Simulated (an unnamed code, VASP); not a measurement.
# CdS in VASP and in the unnamed code

```
Cd S
1.0
     0.00000    2.56399    2.72678
     2.56399    0.00000    2.72678
     2.56399    2.56399    0.00000
Cd S
1 1
Direct
  0.00000 0.00000 0.00000
  0.50000 0.50000 0.50000
```

Change from the starting cell: biaxial_xy strain -6.0%.

Alike in both runs: task single point; functional PBE; k mesh 8 × 8 × 8; occupations fermi-dirac, width 0.02 eV; no spin polarisation.

|  | VASP | unnamed code |
| --- | --- | --- |
| version | VASP 6.6.1 | unnamed code |
| potentials or method | VASP PAW PBE potentials, release 64 (Cd_sv_GW, S) | plane waves, PAW |
| plane-wave cutoff (eV) | 630 | 420 |
| valence electrons in the cell | 26 | 26 |

The unnamed code gave:

- pressure (GPa): 15.6
- traceless stress, the component that is largest in VASP (GPa): -6.35

Q: Which values does VASP return?

A: Pressure (GPa): 15.4; traceless stress, the component that is largest in VASP (GPa): -6.34.
